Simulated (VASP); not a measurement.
# CuI (F-43m) in VASP: further runs

The runs below take CuI through single point, relaxation of cell and atoms, with PBEsol, PBE0.

Program: VASP 6.6.1. These are calculated values, not measurements. Logs are shortened: lines on timing, memory, paths and dates and some standing lists are left out, and cuts for length are marked.

## Step 1: The cell of the first run

The structure is cubic, space group F-43m (No. 216). Conventional cell: a = 6.143 Å, b = 6.143 Å, c = 6.143 Å, α = 90.00°, β = 90.00°, γ = 90.00°. Within 3.5 Å of I (site symmetry -43m) lie 4 Cu at 2.66 Å. Cu (site symmetry -43m) has 4 I at 2.66 Å within 3.5 Å.

## Step 2: Single point, PBEsol

The input, INCAR:

```
SYSTEM = CuI
ALGO     = Normal         ! electronic algorithm
EDIFF    = 1E-6           ! SCF threshold, eV
ENCUT    = 600            ! plane-wave cutoff, eV
GGA      = PS             ! functional
GGA_COMPAT= .FALSE.      
ISIF     = 2              ! what is computed and relaxed
ISMEAR   = -1             ! smearing method
LASPH    = .TRUE.         ! aspherical terms in the spheres
LCHARG   = .FALSE.        ! write CHGCAR
LREAL    = .FALSE.        ! projectors in reciprocal space
LWAVE    = .FALSE.        ! write WAVECAR
NBANDS   = 16             ! bands
NELM     = 120            ! most SCF steps
PREC     = Accurate       ! precision mode
SIGMA    = 0.05           ! smearing width, eV
```

The input, KPOINTS:

```
k-points
0
G
  8 8 8
  0 0 0
```

The input, POSCAR:

```
CuI
1.0
    0.0000000000      3.0713927327      3.0713927327
    3.0713927327      0.0000000000      3.0713927327
    3.0713927327      3.0713927327      0.0000000000
I Cu
1 1
Direct
    0.0000000000      0.0000000000      0.0000000000
    0.7500000000      0.7500000000      0.7500000000
```

Potentials or basis: VASP PAW PBE potentials, release 64 (I, Cu).

Launch:

```bash
$ cat potpaw_PBE.64/I/POTCAR potpaw_PBE.64/Cu/POTCAR > POTCAR
$ mpirun -np 1 vasp_std > vasp.out
```

OUTCAR:

```text
SYSTEM = CuI
   EDIFF = 1E-6
   ENCUT = 600
   GGA = PS
   ISIF = 2
   ISMEAR = -1
   LASPH = .TRUE.
   LREAL = .FALSE.
   NELM = 120
   PREC = Accurate

 ion  position               nearest neighbor table
   1  0.000  0.000  0.000-   2 2.66   2 2.66   2 2.66   2 2.66
   2  0.750  0.750  0.750-   1 2.66   1 2.66   1 2.66   1 2.66

  LATTYP: Found a face centered cubic cell.
 ALAT       =     6.1427854654

  Lattice vectors:

 A1 = (   0.0000000000,   3.0713927327,   3.0713927327)
 A2 = (   3.0713927327,   0.0000000000,   3.0713927327)
 A3 = (   3.0713927327,   3.0713927327,   0.0000000000)

Analysis of symmetry for initial positions (statically):
=====================================================================
 Subroutine PRICEL returns:
 Original cell was already a primitive cell.

 Routine SETGRP: Setting up the symmetry group for a
 face centered cubic supercell.

 Subroutine GETGRP returns: Found 24 space group operations
 (whereof 24 operations were pure point group operations)
 out of a pool of 48 trial point group operations.

The static configuration has the point symmetry T_d .

Analysis of symmetry for dynamics (positions and initial velocities):
=====================================================================
 Subroutine PRICEL returns:
 Original cell was already a primitive cell.

 Routine SETGRP: Setting up the symmetry group for a
 face centered cubic supercell.

 Subroutine GETGRP returns: Found 24 space group operations
 (whereof 24 operations were pure point group operations)
 out of a pool of 48 trial point group operations.

The dynamic configuration has the point symmetry T_d .

 Subroutine INISYM returns: Found 24 space group operations
 (whereof 24 operations are pure point group operations),
 and found     1 'primitive' translations

----------------------------------------------------------------------------------------

                                     Primitive cell

  volume of cell :      57.9477

  direct lattice vectors                    reciprocal lattice vectors
     0.000000000  3.071392733  3.071392733    -0.162792597  0.162792597  0.162792597
     3.071392733  0.000000000  3.071392733     0.162792597 -0.162792597  0.162792597
     3.071392733  3.071392733  0.000000000     0.162792597  0.162792597 -0.162792597

  length of vectors
     4.343605258  4.343605258  4.343605258     0.281965049  0.281965049  0.281965049

  position of ions in fractional coordinates (direct lattice)
     0.000000000  0.000000000  0.000000000
     0.750000000  0.750000000  0.750000000

  ion indices of the primitive-cell ions
   primitive index   ion index
                 1           1
                 2           2

----------------------------------------------------------------------------------------

 KPOINTS: k-points

Automatic generation of k-mesh.
 Grid dimensions read from file:
 generate k-points for:    8    8    8

 Generating k-lattice:

  Cartesian coordinates                     Fractional coordinates (reciprocal lattice)
    -0.020349075  0.020349075  0.020349075     0.125000000  0.000000000  0.000000000
     0.020349075 -0.020349075  0.020349075     0.000000000  0.125000000  0.000000000
     0.020349075  0.020349075 -0.020349075     0.000000000  0.000000000  0.125000000

  Length of vectors
     0.035245631  0.035245631  0.035245631

  Shift w.r.t. Gamma in fractional coordinates (k-lattice)
     0.000000000  0.000000000  0.000000000

 Subroutine IBZKPT returns following result:
 ===========================================

 Found     29 irreducible k-points:

 Following reciprocal coordinates:
            Coordinates               Weight
  0.000000  0.000000  0.000000      1.000000
  0.125000  0.000000  0.000000      8.000000
  0.250000  0.000000  0.000000      8.000000
  0.375000  0.000000  0.000000      8.000000
  0.500000  0.000000  0.000000      4.000000
  0.125000  0.125000  0.000000      6.000000
[... 16 lines left out ...]
  0.500000  0.250000  0.125000     48.000000
 -0.375000  0.250000  0.125000     24.000000
 [... further k-points ...]
   k-points           NKPTS =     29   k-points in BZ     NKDIM =     29   number of bands    NBANDS=     16
   number of dos      NEDOS =    301   number of ions     NIONS =      2
   total plane-waves  NPLWV =  46656
   dimension x,y,z NGX =    36 NGY =   36 NGZ =   36
   dimension x,y,z NGXF=    72 NGYF=   72 NGZF=   72
   ions per type =               1   1
   NGX,Y,Z   is equivalent  to a cutoff of  13.78, 13.78, 13.78 a.u.
   NGXF,Y,Z  is equivalent  to a cutoff of  27.56, 27.56, 27.56 a.u.
 SYSTEM =  CuI
   PREC   = accura    normal or accurate (medium, high low for compatibility)
   ISTART =      0    job   : 0-new  1-cont  2-samecut
   ICHARG =      2    charge: 1-file 2-atom 10-const
   ISPIN  =      1    spin polarized calculation?
   LNONCOLLINEAR =      F non collinear calculations
   LSORBIT =      F    spin-orbit coupling
[... 106 lines left out ...]
  band No.  band energies     occupation
      1      -9.4580      2.00000
      2      -1.5037      2.00000
      3       0.4112      2.00000
      4       0.4112      2.00000
      5       2.1761      2.00000
      6       2.1761      2.00000
[... 8 lines left out ...]
     15      14.6043      0.00000
     16      14.6043      0.00000

 k-point     6 :       0.1250    0.1250    0.0000
  band No.  band energies     occupation
      1      -9.8702      2.00000
      2       0.0594      2.00000
      3       0.3777      2.00000
      4       0.3777      2.00000
      5       2.1206      2.00000
      6       2.1620      2.00000
[... 8 lines left out ...]
     15      13.0178      0.00000
     16      13.5260      0.00000

 k-point     7 :       0.2500    0.1250    0.0000
  band No.  band energies     occupation
      1      -9.7351      2.00000
      2      -0.4372      2.00000
      3       0.3582      2.00000
      4       0.3675      2.00000
      5       2.1000      2.00000
      6       2.1707      2.00000
[... 8 lines left out ...]
     15      13.3874      0.00000
     16      13.7945      0.00000

 k-point     8 :       0.3750    0.1250    0.0000
  band No.  band energies     occupation
      1      -9.5539      2.00000
      2      -1.0374      2.00000
      3       0.2926      2.00000
      4       0.3725      2.00000
      5       2.1124      2.00000
      6       2.1817      2.00000
[... 8 lines left out ...]
     15      13.5059      0.00000
     16      13.9792      0.00000

 k-point     9 :       0.5000    0.1250    0.0000
  band No.  band energies     occupation
      1      -9.4350      2.00000
      2      -1.3899      2.00000
      3       0.2101      2.00000
      4       0.3918      2.00000
      5       2.1353      2.00000
      6       2.1791      2.00000
[... 8 lines left out ...]
     15      14.1048      0.00000
     16      14.6261      0.00000
[... 172 lines left out ...]
 k-point    19 :       0.5000    0.3750    0.0000
  band No.  band energies     occupation
      1      -9.3158      2.00000
      2      -1.3607      2.00000
      3       0.0814      2.00000
      4       0.2926      2.00000
      5       2.0774      2.00000
      6       2.2128      2.00000
[... 8 lines left out ...]
     15      14.9783      0.00000
     16      15.8094      0.00000

 k-point    20 :      -0.3750    0.3750    0.0000
  band No.  band energies     occupation
      1      -9.3018      2.00000
      2      -1.1957      2.00000
      3      -0.3494      2.00000
      4       0.3333      2.00000
      5       2.0330      2.00000
      6       2.1744      2.00000
[... 8 lines left out ...]
     15      13.7576      0.00000
     16      16.8311      0.00000

 k-point    21 :       0.5000    0.5000    0.0000
  band No.  band energies     occupation
      1      -9.2892      2.00000
      2      -1.4883      2.00000
      3       0.2710      2.00000
      4       0.2710      2.00000
      5       2.1271      2.00000
      6       2.1985      2.00000
[... 8 lines left out ...]
     15      15.0634      0.00000
     16      15.7137      0.00000

 k-point    22 :       0.3750    0.2500    0.1250
  band No.  band energies     occupation
      1      -9.5928      2.00000
      2      -0.7913      2.00000
      3       0.1769      2.00000
      4       0.3895      2.00000
      5       2.0854      2.00000
      6       2.1848      2.00000
[... 8 lines left out ...]
     15      13.9987      0.00000
     16      14.9730      0.00000

 k-point    23 :       0.5000    0.2500    0.1250
  band No.  band energies     occupation
      1      -9.4406      2.00000
      2      -1.1181      2.00000
      3      -0.0420      2.00000
      4       0.3724      2.00000
      5       2.1066      2.00000
      6       2.1642      2.00000
[... 8 lines left out ...]
     15      14.3266      0.00000
     16      15.1493      0.00000

 k-point    24 :      -0.3750    0.2500    0.1250
  band No.  band energies     occupation
      1      -9.3742      2.00000
      2      -1.2552      2.00000
      3      -0.1369      2.00000
      4       0.3583      2.00000
      5       2.0901      2.00000
      6       2.1607      2.00000
[... 8 lines left out ...]
     15      14.4265      0.00000
     16      14.9869      0.00000

 [... further k-points ...]
[... 5 lines left out ...]
  --------------------------------------------------------------------------------------
  -------------------------------------------------------------------------------------
  Total       -1.2361379     -1.2361379     -1.2361379      0.0000000      0.0000000      0.0000000
  in kB      -34.1775923    -34.1775923    -34.1775923      0.0000000      0.0000000      0.0000000
  external PRESSURE =     -34.1775923 kB  Pullay stress =       0.0000000 kB

 VOLUME and BASIS-vectors are now :
 -----------------------------------------------------------------------------
  energy-cutoff  :      600.00
  volume of cell :       57.95
      direct lattice vectors                 reciprocal lattice vectors
     0.000000000  3.071392733  3.071392733    -0.162792597  0.162792597  0.162792597
     3.071392733  0.000000000  3.071392733     0.162792597 -0.162792597  0.162792597
     3.071392733  3.071392733  0.000000000     0.162792597  0.162792597 -0.162792597

 POSITION                                       TOTAL-FORCE (eV/Angst)
 -----------------------------------------------------------------------------------
      0.00000      0.00000      0.00000         0.000000      0.000000      0.000000
      4.60709      4.60709      4.60709        -0.000000     -0.000000     -0.000000
 -----------------------------------------------------------------------------------
    total drift:                                0.000000      0.000000      0.000000

  FREE ENERGIE OF THE ION-ELECTRON SYSTEM (eV)
  ---------------------------------------------------
  free  energy   TOTEN  =        -6.2509587663 eV

  energy  without entropy=       -6.2509578782  energy(sigma->0) =       -6.25095832
```

Wall time 32 s (1 thread of AMD EPYC 7R13 (Zen 3), shared host); peak memory 0.19 GiB.

What came out:

```
Free energy            : -6.2510 eV
Pressure               : -3.4 GPa
Band gap on the k mesh : 0.93 eV
```

Caveat: the cell stands under tension; the PAW data sets were made with another functional, which shifts forces and pressure a little; spin-orbit coupling is left out, which moves the levels of the heavy elements.

## Step 3: Single point, PBEsol

This run uses another cell than the first one, of 29.53 Å³/atom.

The input, INCAR:

```
PREC     = Accurate       # precision mode
ENCUT    = 600            # plane-wave cutoff, eV
EDIFF    = 1E-6           # SCF threshold, eV
ISMEAR   = -1             # smearing method
SIGMA    = 0.05           # smearing width, eV
LREAL    = F              # projectors in reciprocal space
LASPH    = T              # aspherical terms in the spheres
NELM     = 120            # most SCF steps
ALGO     = Normal         # electronic algorithm
ISIF     = 2              # what is computed and relaxed
LWAVE    = F              # write WAVECAR
LCHARG   = F              # write CHGCAR
GGA      = PS             # functional
NBANDS   = 16             # bands
GGA_COMPAT= F
```

The input, KPOINTS:

```
regular mesh
0
Gamma
  8 8 8
```

The input, POSCAR:

```
CuI
1.0
    0.0000000000      3.0909562712      3.0909562712
    3.0909562712      0.0000000000      3.0909562712
    3.0909562712      3.0909562712      0.0000000000
I Cu
1 1
Direct
    0.0000000000      0.0000000000      0.0000000000
    0.7500000000      0.7500000000      0.7500000000
```

Potentials or basis: VASP PAW PBE potentials, release 64 (I, Cu).

Launch:

```bash
$ cat potpaw_PBE.64/I/POTCAR potpaw_PBE.64/Cu/POTCAR > POTCAR
$ mpirun -np 1 vasp_std > vasp.out
```

It took 35 s on 1 thread of AMD EPYC 7R13 (Zen 3), shared host; peak memory 0.19 GiB.

It converged, with:

```
Free energy            : -6.2232 eV
Pressure               : -3.9 GPa
Band gap on the k mesh : 0.89 eV
```

Levels at points of the mesh, in eV from the valence-band top:
| k point | band 6 | band 7 | band 8 | band 9 | band 10 | band 11 | band 12 | band 13 |
| --- | --- | --- | --- | --- | --- | --- | --- | --- |
| (0.00, 0.00, 0.00) | -1.65 | 0.00 | 0.00 | 0.00 | 0.89 | 4.89 | 4.89 | 4.89 |
| (0.50, 0.00, 0.00) | -1.62 | -1.58 | -0.63 | -0.63 | 2.03 | 5.39 | 5.39 | 7.13 |
| (0.50, 0.50, 0.00) | -1.60 | -1.57 | -1.32 | -1.32 | 2.72 | 2.87 | 8.70 | 9.41 |

Caveat: the cell stands under tension; the PAW data sets were made with another functional, which shifts forces and pressure a little; spin-orbit coupling is left out, which moves the levels of the heavy elements. PBEsol gaps usually lie below the measured ones, often by a third to a half.

## Step 4: Relaxation of cell and atoms, PBE0

This run uses another cell than the first one, of 27.86 Å³/atom.

The input, POSCAR:

```
CuI
1.0
    0.0000000000      3.0315000000      3.0315000000
    3.0315000000      0.0000000000      3.0315000000
    3.0315000000      3.0315000000      0.0000000000
I Cu
1 1
Direct
    0.0000000000      0.0000000000      0.0000000000
    0.7500000000      0.7500000000      0.7500000000
```

The input, INCAR.step1:

```
SYSTEM = CuI
ALGO     = Normal         ! electronic algorithm
EDIFF    = 1E-5           ! SCF threshold, eV
ENCUT    = 600            ! plane-wave cutoff, eV
GGA      = PE             ! functional
ISMEAR   = -1             ! smearing method
LASPH    = .TRUE.         ! aspherical terms in the spheres
LCHARG   = .FALSE.        ! write CHGCAR
LREAL    = .FALSE.        ! projectors in reciprocal space
LWAVE    = .TRUE.         ! write WAVECAR
NBANDS   = 16             ! bands
NELM     = 80             ! most SCF steps
PREC     = Accurate       ! precision mode
SIGMA    = 0.05           ! smearing width, eV
```

The input, INCAR.step2:

```
SYSTEM = CuI
AEXX     = 0.25           ! exact-exchange fraction
ALGO     = Normal         ! electronic algorithm
EDIFF    = 1E-6           ! SCF threshold, eV
EDIFFG   = -0.01          ! ionic threshold
ENCUT    = 600            ! plane-wave cutoff, eV
GGA      = PE             ! functional
IBRION   = 2              ! ionic algorithm
ISIF     = 3              ! what is computed and relaxed
ISMEAR   = -1             ! smearing method
ISTART   = 1            
LASPH    = .TRUE.         ! aspherical terms in the spheres
LCHARG   = .FALSE.        ! write CHGCAR
LHFCALC  = .TRUE.         ! exact exchange
LREAL    = .FALSE.        ! projectors in reciprocal space
LWAVE    = .FALSE.        ! write WAVECAR
NELM     = 80             ! most SCF steps
NSW      = 60             ! ionic steps
PREC     = Accurate       ! precision mode
PRECFOCK = Normal       
SIGMA    = 0.05           ! smearing width, eV
```

The input, KPOINTS:

```
k-points
0
G
  4 4 4
  0 0 0
```

Launch:

```bash
$ cat potpaw_PBE.64/I/POTCAR potpaw_PBE.64/Cu/POTCAR > POTCAR
$ cp INCAR.step1 INCAR
$ mpirun -np 1 vasp_std > vasp.out
$ cp INCAR.step2 INCAR
$ mpirun -np 1 vasp_std > vasp.out
```

Wall time 60 min (1 thread of Oxide Virtual Turin-like, shared host); peak memory 0.2 GiB.

The run converged. Its results:

- Free energy: -7.0079 eV
- Relaxed volume: 28.19 Å³/atom
- Relaxed cell: a = 4.304 Å, b = 4.304 Å, c = 4.304 Å, α = 60.00°, β = 60.00°, γ = 60.00°
- Space group after relaxing (to 0.1 Å): F-43m (No. 216)
- Energy gained by relaxing: 0.6 meV/atom
- Ionic steps: 4
- Pressure after relaxing: 0.0 GPa
- Band gap on the k mesh: 3.29 eV

The path:
```tsv
step	energy change (eV)	largest force (eV/Å)	pressure (GPa)	volume (Å³)
1	0.0000	0.0000	0.38	55.72
2	-0.0011	0.0000	0.08	56.26
3	-0.0011	0.0000	0.11	56.30
4	-0.0012	0.0000	0.00	56.39
```

Final structure:
```
I Cu
1.0
     0.00000    3.04357    3.04357
     3.04357    0.00000    3.04357
     3.04357    3.04357    0.00000
I Cu
1 1
Direct
  0.00000 0.00000 0.00000
  0.75000 0.75000 0.75000
```

Levels at points of the mesh, in eV from the valence-band top:
| k point | band 5 | band 6 | band 7 | band 8 | band 9 | band 10 | band 11 | band 12 | band 13 |
| --- | --- | --- | --- | --- | --- | --- | --- | --- | --- |
| (0.00, 0.00, 0.00) | -2.46 | -2.46 | 0.00 | 0.00 | 0.00 | 3.29 | 7.07 | 7.07 | 7.07 |
| (0.50, 0.00, 0.00) | -2.44 | -2.44 | -2.39 | -0.82 | -0.82 | 4.33 | 7.57 | 7.57 | 9.53 |
| (0.50, 0.50, 0.00) | -2.47 | -2.39 | -2.27 | -1.92 | -1.92 | 4.64 | 5.02 | 11.54 | 12.28 |

Caveat: the k points lie up to 0.45 Å⁻¹ apart in the final cell; the PAW data sets were made with another functional, which shifts forces and pressure a little; spin-orbit coupling is left out, which moves the levels of the heavy elements.

## Step 5: The runs side by side

```tsv
task	level	cell	k mesh	grid for exact exchange (PRECFOCK)	share of exact exchange	gap on the mesh (eV)	pressure (GPa)
single point	PBEsol	a = 4.344 Å, angles 60.0°, 2 atoms	8 × 8 × 8	-	-	0.93	-3.4
single point	PBEsol	a = 4.371 Å, angles 60.0°, 2 atoms	8 × 8 × 8	-	-	0.89	-3.9
relaxation of cell and atoms	PBE0	relaxed from a = 4.287 Å, angles 60.0°, 2 atoms	4 × 4 × 4	Normal	0.25	3.29	0.0
```

Alike in all rows: potentials or basis VASP PAW PBE potentials, release 64 (I, Cu); no spin polarisation; cutoff (eV) 600; smearing fermi-dirac 0.05 eV.

Caveats: some runs use coarse meshes; the PAW data sets were made with another functional, which shifts forces and pressure a little; spin-orbit coupling is left out, which moves the levels of the heavy elements; the cell stands under tension (at least some runs).

Absolute energies hang on the potentials; compare differences alone.
